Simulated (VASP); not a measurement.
# TiSi16 (a cell with a defect) in VASP: notebook

Runs on TiSi16 (a cell with a defect). Level: PBE+D3(BJ). Tasks: single point.

Program: VASP 6.6.1. These are calculated values, not measurements. Logs are shortened: lines on timing, memory, paths and dates and some standing lists are left out, and cuts for length are marked.

### 1 The cell of the first run

The cell holds a defect, 17 atoms: a = 7.679 Å, b = 7.679 Å, c = 7.679 Å, α = 60.00°, β = 60.00°, γ = 60.00°.

### 2 Single point, PBE+D3(BJ)

The input, INCAR:

```
ALGO = Normal ; EDIFF = 1E-6
ENCUT = 520 ; GGA = PE
ISIF = 2 ; ISMEAR = -1
IVDW = 12 ; LASPH = T
LCHARG = T ; LELF = T
LREAL = Auto ; LVHAR = T
LWAVE = F ; NBANDS = 52
NELM = 80 ; PREC = Accurate
SIGMA = 0.05
```

The input, KPOINTS:

```
k-points
0
Gamma
  2 2 2
```

The input, POSCAR:

```
TiSi16
1.0
    0.0000000000      5.4300000000      5.4300000000
    5.4300000000      0.0000000000      5.4300000000
    5.4300000000      5.4300000000      0.0000000000
Si Ti
16 1
Direct
    0.0731952118     -0.0021270718     -0.0136003683
    0.1263443831      0.1136924494      0.1543738490
   -0.0470073665      0.0606906077      0.5121086556
    0.1630478821      0.1108931860      0.6232320442
   -0.0061418048      0.4940791897      0.0352394107
    0.1820810313      0.6127440147      0.1044383057
   -0.0274677716      0.4961233886      0.5002117864
    0.0638950276      0.6468784530      0.6463259669
    0.4962062615     -0.0298895028      0.0253775322
    0.6621178637      0.1395948435      0.0843093923
    0.5287569061     -0.0092909761      0.4681123389
    0.5756813996      0.1222744015      0.6635451197
    0.5447145488      0.5098895028     -0.0686924494
    0.6024125230      0.6154511971      0.1264825046
    0.4285727440      0.5024401473      0.5273572744
    0.6049447514      0.6245948435      0.5869337017
    0.8911418048      0.8678268877      0.8899631676
```

Potentials or basis: VASP PAW PBE potentials, release 64 (Si, Ti_sv).

Run with:

```bash
> cat potpaw_PBE.64/Si/POTCAR potpaw_PBE.64/Ti_sv/POTCAR > POTCAR
> mpirun -np 1 vasp_std > vasp.out
```

OUTCAR:

```text
EDIFF = 1E-6
   ENCUT = 520
   GGA = PE
   ISIF = 2
   ISMEAR = -1
   IVDW = 12
   LASPH = T
   LREAL = Auto
   NELM = 80
   PREC = Accurate
 IVDW          = 12

 ion  position               nearest neighbor table
   1  0.073  0.998  0.986-   2 2.16   4 2.29   6 2.42  17 2.58  10 2.59
   2  0.126  0.114  0.154-   1 2.16   3 2.29   9 2.33   5 2.39
   3  0.953  0.061  0.512-   2 2.29  12 2.40   4 2.41  17 2.42   8 2.60
   4  0.163  0.111  0.623-   1 2.29  11 2.31   3 2.41   7 2.46  17 2.80
   5  0.994  0.494  0.035-  17 2.35   2 2.39   6 2.40   8 2.47  14 2.48
   6  0.182  0.613  0.104-  13 2.30   5 2.40   1 2.42   7 2.54  17 2.76
   7  0.973  0.496  0.500-  16 2.32   8 2.45   4 2.46   6 2.54
   8  0.064  0.647  0.646-  15 2.29   7 2.45   5 2.47  17 2.57   3 2.60
   9  0.496  0.970  0.025-  14 2.23  12 2.29   2 2.33  17 2.49  10 2.52
  10  0.662  0.140  0.084-  13 2.33  11 2.41   9 2.52  17 2.55   1 2.59
  11  0.529  0.991  0.468-   4 2.31  16 2.32  12 2.41  10 2.41
  12  0.576  0.122  0.664-   9 2.29  15 2.39   3 2.40  11 2.41  17 2.96
  13  0.545  0.510  0.931-  16 2.20   6 2.30  14 2.31  10 2.33
  14  0.602  0.615  0.126-   9 2.23  13 2.31   5 2.48  15 2.53  17 2.95
  15  0.429  0.502  0.527-  16 2.29   8 2.29  12 2.39  14 2.53
  16  0.605  0.625  0.587-  13 2.20  15 2.29   7 2.32  11 2.32
  17  0.891  0.868  0.890-   5 2.35   3 2.42   9 2.49  10 2.55   8 2.57   1 2.58   6 2.76   4 2.80
                            14 2.95  12 2.96

  LATTYP: Found a face centered cubic cell.
 ALAT       =    10.8600000000

  Lattice vectors:

 A1 = (   0.0000000000,   5.4300000000,   5.4300000000)
 A2 = (   5.4300000000,   0.0000000000,   5.4300000000)
 A3 = (   5.4300000000,   5.4300000000,   0.0000000000)

Analysis of symmetry for initial positions (statically):
=====================================================================
 Subroutine PRICEL returns:
 Original cell was already a primitive cell.

 Routine SETGRP: Setting up the symmetry group for a
 face centered cubic supercell.

 Subroutine GETGRP returns: Found  1 space group operations
 (whereof  1 operations were pure point group operations)
 out of a pool of 48 trial point group operations.

The static configuration has the point symmetry C_1 .

Analysis of symmetry for dynamics (positions and initial velocities):
=====================================================================
 Subroutine PRICEL returns:
 Original cell was already a primitive cell.

 Routine SETGRP: Setting up the symmetry group for a
 face centered cubic supercell.

 Subroutine GETGRP returns: Found  1 space group operations
 (whereof  1 operations were pure point group operations)
 out of a pool of 48 trial point group operations.

The dynamic configuration has the point symmetry C_1 .

 Subroutine INISYM returns: Found  1 space group operations
 (whereof  1 operations are pure point group operations),
 and found     1 'primitive' translations

----------------------------------------------------------------------------------------

                                     Primitive cell

  volume of cell :     320.2060

  direct lattice vectors                    reciprocal lattice vectors
     0.000000000  5.430000000  5.430000000    -0.092081031  0.092081031  0.092081031
     5.430000000  0.000000000  5.430000000     0.092081031 -0.092081031  0.092081031
     5.430000000  5.430000000  0.000000000     0.092081031  0.092081031 -0.092081031

  length of vectors
     7.679179644  7.679179644  7.679179644     0.159489025  0.159489025  0.159489025

  position of ions in fractional coordinates (direct lattice)
     0.073195212  0.997872928  0.986399632
     0.126344383  0.113692449  0.154373849
     0.952992634  0.060690608  0.512108656
     0.163047882  0.110893186  0.623232044
     0.993858195  0.494079190  0.035239411
     0.182081031  0.612744015  0.104438306
[... 9 lines left out ...]
     0.604944751  0.624594843  0.586933702
     0.891141805  0.867826888  0.889963168

  ion indices of the primitive-cell ions
   primitive index   ion index
                 1           1
                 2           2
                 3           3
                 4           4
                 5           5
                 6           6
[... 9 lines left out ...]
                16          16
                17          17

----------------------------------------------------------------------------------------

 KPOINTS: k-points

Automatic generation of k-mesh.
 Grid dimensions read from file:
 generate k-points for:    2    2    2

 Generating k-lattice:

  Cartesian coordinates                     Fractional coordinates (reciprocal lattice)
    -0.046040516  0.046040516  0.046040516     0.500000000  0.000000000  0.000000000
     0.046040516 -0.046040516  0.046040516     0.000000000  0.500000000  0.000000000
     0.046040516  0.046040516 -0.046040516     0.000000000  0.000000000  0.500000000

  Length of vectors
     0.079744512  0.079744512  0.079744512

  Shift w.r.t. Gamma in fractional coordinates (k-lattice)
     0.000000000  0.000000000  0.000000000

 Subroutine IBZKPT returns following result:
 ===========================================

 Found      8 irreducible k-points:

 Following reciprocal coordinates:
            Coordinates               Weight
  0.000000  0.000000  0.000000      1.000000
  0.500000  0.000000  0.000000      1.000000
  0.000000  0.500000  0.000000      1.000000
  0.000000  0.000000  0.500000      1.000000
  0.500000  0.500000  0.500000      1.000000
  0.500000  0.500000  0.000000      1.000000
  0.000000  0.500000  0.500000      1.000000
  0.500000  0.000000  0.500000      1.000000
   k-points           NKPTS =      8   k-points in BZ     NKDIM =      8   number of bands    NBANDS=     52
   number of dos      NEDOS =    301   number of ions     NIONS =     17
   total plane-waves  NPLWV = 216000
   dimension x,y,z NGX =    60 NGY =   60 NGZ =   60
   dimension x,y,z NGXF=   120 NGYF=  120 NGZF=  120
   ions per type =              16   1
   NGX,Y,Z   is equivalent  to a cutoff of  12.99, 12.99, 12.99 a.u.
   NGXF,Y,Z  is equivalent  to a cutoff of  25.98, 25.98, 25.98 a.u.
 SYSTEM =  unknown system
   PREC   = accura    normal or accurate (medium, high low for compatibility)
   ISTART =      0    job   : 0-new  1-cont  2-samecut
   ICHARG =      2    charge: 1-file 2-atom 10-const
   ISPIN  =      1    spin polarized calculation?
   LNONCOLLINEAR =      F non collinear calculations
   LSORBIT =      F    spin-orbit coupling
   LASPH  =      T    aspherical Exc in radial PAW
   ENCUT  =  520.0 eV  38.22 Ry    6.18 a.u.  14.28 14.28 14.28*2*pi/ulx,y,z
   NELM   =     80;   NELMIN=  2; NELMDL= -5     # of ELM steps
   EDIFF  = 0.1E-05   stopping-criterion for ELM
   LREAL  =      T    real-space projection
   EDIFFG = 0.1E-04   stopping-criterion for IOM
   NSW    =      0    number of steps for IOM
   IBRION =     -1    ionic relax: 0-MD 1-quasi-New 2-CG
   NFREE  =      0    steps in history (QN), initial steepest desc. (CG)
   ISIF   =      2    stress and relaxation
   ISYM   =      2    0-nonsym 1-usesym 2-fastsym
   POTIM  = 0.5000    time-step for ionic-motion
   TEBEG  =    0.0;   TEEND  =   0.0 temperature during run
   PSTRESS=    0.0 pullay stress
   NELECT =      76.0000    total number of electrons
   NUPDOWN=      -1.0000    fix difference up-down
   EMIN   =  10.00;   EMAX   =-10.00  energy-range for DOS
   EFERMI =   0.00;   METHOD = LEGACY
   ISMEAR =    -1;   SIGMA  =   0.05  broadening in eV -4-tet -1-fermi 0-gaus
   EFERMI_NEDOS =   21; number of points for ismear=-14 and -15
   IALGO  =     38    algorithm
   IMIX   =      4    mixing-type and parameters
     AMIX     =   0.40;   BMIX     =  1.00
     AMIX_MAG =   1.60;   BMIX_MAG =  1.00
  volume/ion in A,a.u.               =      18.84       127.11
  Fermi-wavevector in a.u.,A,eV,Ry     =   1.013607  1.915439 13.978610  1.027399
  Thomas-Fermi vector in A             =   2.146786
   LORBIT       =      0    0 simple, 1 ext, 2 COOP (PROOUT), +10 PAW based schemes
   GGA     = PE    functional components
   LHFCALC =     F    Hartree Fock is set to
   AEXX    =    0.0000 exact exchange contribution
   IVDW    =    12    specifies the selected vdW correction
   LEPSILON=     F    determine dielectric tensor
   LRPA    =     F    only Hartree local field effects (RPA)
 non-spin polarized calculation
  energy-cutoff  :      520.00
  volume of cell :      320.21
 maximum number of plane-waves:      8646
 NGX is ok and might be reduce to    60

 number of electron      75.9999998 magnetization

 Free energy of the ion-electron system (eV)
  ---------------------------------------------------
  ext. energy  EPLUGINS =         0.00000000
  ---------------------------------------------------
  free energy    TOTEN  =       -90.46480310 eV

  energy without entropy =      -90.39607207  energy(sigma->0) =      -90.43043759

 E-fermi :   6.8611     XC(G=0):  -9.7892

 val. band max:        6.8506734566   @ k =   0.5000   0.0000   0.5000
 cond. band min:       6.8868456546   @ k =   0.5000   0.0000   0.0000
 fundamental gap:      0.0361721980
 Fermi energy:         6.8610530392

 k-point     1 :       0.0000    0.0000    0.0000
  band No.  band energies     occupation
      1     -49.8398      2.00000
      2     -26.2288      2.00000
      3     -26.2031      2.00000
      4     -26.1805      2.00000
      5      -5.7241      2.00000
      6      -3.6886      2.00000
[... 42 lines left out ...]
     49       8.3539      0.00000
     50       8.4734      0.00000

 k-point     2 :       0.5000    0.0000    0.0000
  band No.  band energies     occupation
      1     -49.8398      2.00000
      2     -26.2288      2.00000
      3     -26.2031      2.00000
      4     -26.1805      2.00000
      5      -5.0123      2.00000
      6      -4.8238      2.00000
[... 42 lines left out ...]
     49       9.3342      0.00000
     50       9.5993      0.00000

 k-point     3 :       0.0000    0.5000    0.0000
  band No.  band energies     occupation
      1     -49.8398      2.00000
      2     -26.2288      2.00000
      3     -26.2031      2.00000
      4     -26.1805      2.00000
      5      -5.0457      2.00000
      6      -4.8170      2.00000
[... 42 lines left out ...]
     49       9.3635      0.00000
     50       9.6689      0.00000

 k-point     4 :       0.0000    0.0000    0.5000
  band No.  band energies     occupation
      1     -49.8398      2.00000
      2     -26.2288      2.00000
      3     -26.2031      2.00000
      4     -26.1805      2.00000
      5      -5.1076      2.00000
      6      -4.7089      2.00000
[... 42 lines left out ...]
     49       9.4699      0.00000
     50       9.6009      0.00000

 k-point     5 :       0.5000    0.5000    0.5000
  band No.  band energies     occupation
      1     -49.8398      2.00000
      2     -26.2288      2.00000
      3     -26.2031      2.00000
      4     -26.1805      2.00000
      5      -4.9629      2.00000
      6      -4.8825      2.00000
[... 42 lines left out ...]
     49       9.4673      0.00000
     50       9.6591      0.00000

 k-point     6 :       0.5000    0.5000    0.0000
  band No.  band energies     occupation
      1     -49.8398      2.00000
      2     -26.2288      2.00000
      3     -26.2031      2.00000
      4     -26.1805      2.00000
      5      -4.8579      2.00000
      6      -4.4365      2.00000
[... 42 lines left out ...]
     49       9.7929      0.00000
     50      10.3360      0.00000

 k-point     7 :       0.0000    0.5000    0.5000
  band No.  band energies     occupation
      1     -49.8398      2.00000
      2     -26.2288      2.00000
      3     -26.2031      2.00000
      4     -26.1805      2.00000
      5      -4.7235      2.00000
      6      -4.6077      2.00000
[... 42 lines left out ...]
     49       9.7714      0.00000
     50      10.2439      0.00000

 k-point     8 :       0.5000    0.0000    0.5000
  band No.  band energies     occupation
      1     -49.8398      2.00000
      2     -26.2288      2.00000
      3     -26.2031      2.00000
      4     -26.1805      2.00000
      5      -4.8174      2.00000
      6      -4.4699      2.00000
[... 42 lines left out ...]
     49       9.6864      0.00000
     50      10.3052      0.00000
 [bands above 50 left out]

------------------------ aborting loop because EDIFF is reached ----------------------------------------

 Edisp (eV)   -5.83729

 E8    (eV) :    -2.4400

  FORCE on cell =-STRESS in cart. coord.  units (eV):
  Direction    XX          YY          ZZ          XY          YZ          ZX
  --------------------------------------------------------------------------------------
  -------------------------------------------------------------------------------------
  Total       5.18083     0.27884    -2.63579     1.70610    -0.46952     0.73777
  in kB      25.92270     1.39522   -13.18840     8.53660    -2.34930     3.69148
  external pressure =        4.71 kB  Pullay stress =        0.00 kB

 VOLUME and BASIS-vectors are now :
 -----------------------------------------------------------------------------
  energy-cutoff  :      520.00
  volume of cell :      320.21
      direct lattice vectors                 reciprocal lattice vectors
     0.000000000  5.430000000  5.430000000    -0.092081031  0.092081031  0.092081031
     5.430000000  0.000000000  5.430000000     0.092081031 -0.092081031  0.092081031
     5.430000000  5.430000000  0.000000000     0.092081031  0.092081031 -0.092081031

 POSITION                                       TOTAL-FORCE (eV/Angst)
 -----------------------------------------------------------------------------------
     10.77460      5.75360      5.81590        -1.289525     -1.159510     -1.864550
      1.45560      1.52430      1.30340         1.633476      0.652476      1.324812
      3.11030      7.95550      5.50430        -0.505770      0.170637     -0.272784
      3.98630      4.26950      1.48750         0.566966     -1.263926      0.181418
      2.87420      5.58800      8.07950        -0.943045      0.293221     -0.991038
      3.89430      1.55580      4.31590         1.357083     -0.136077     -0.978015
[... 9 lines left out ...]
      6.57860      6.47190      6.67640        -0.565110     -0.666021      1.004486
      9.54480      9.67140      9.55120         0.485198     -0.427042      0.502991
 -----------------------------------------------------------------------------------
    total drift:                               -0.008018     -0.011952      0.005222

  FREE ENERGIE OF THE ION-ELECTRON SYSTEM (eV)
  ---------------------------------------------------
  free  energy   TOTEN  =       -96.3020941482 eV

  energy  without entropy=      -96.2333631114  energy(sigma->0) =      -96.26772863
```

Wall time 3.1 min (1 thread of AMD EPYC 9R45 (Zen 5), shared host); peak memory 0.45 GiB.

What came out:

```yaml
Free_energy: -96.3021 eV
Pressure: 0.5 GPa
Largest_force: 2.546 eV/Å
Band_gap_on_the_k_mesh: zero (bands 38 and 39 overlap by 0.37 eV)
Dispersion_energy_per_atom: -0.343 eV
```

Forces in eV/Å, atoms in the order of the input:
```
Si  -1.290 -1.160 -1.865
Si   1.633  0.652  1.325
Si  -0.506  0.171 -0.273
Si   0.567 -1.264  0.181
Si  -0.943  0.293 -0.991
Si   1.357 -0.136 -0.978
Si  -0.956  0.880  1.188
Si  -0.247 -0.625 -0.403
Si   1.255 -0.421  0.335
Si   0.099  0.690 -0.343
Si   0.323  0.032  0.632
Si  -0.755 -0.652  0.542
Si   0.882  1.235 -0.955
Si  -0.043  1.535 -0.415
Si  -1.296 -0.138  0.511
Si  -0.565 -0.666  1.004
Ti   0.485 -0.427  0.503
```

Caveat: the k points lie up to 0.50 Å⁻¹ apart.

(Continued in part 2 of 2.)

The gap in the log of VASP goes by the Fermi energy; the results here count the filled bands.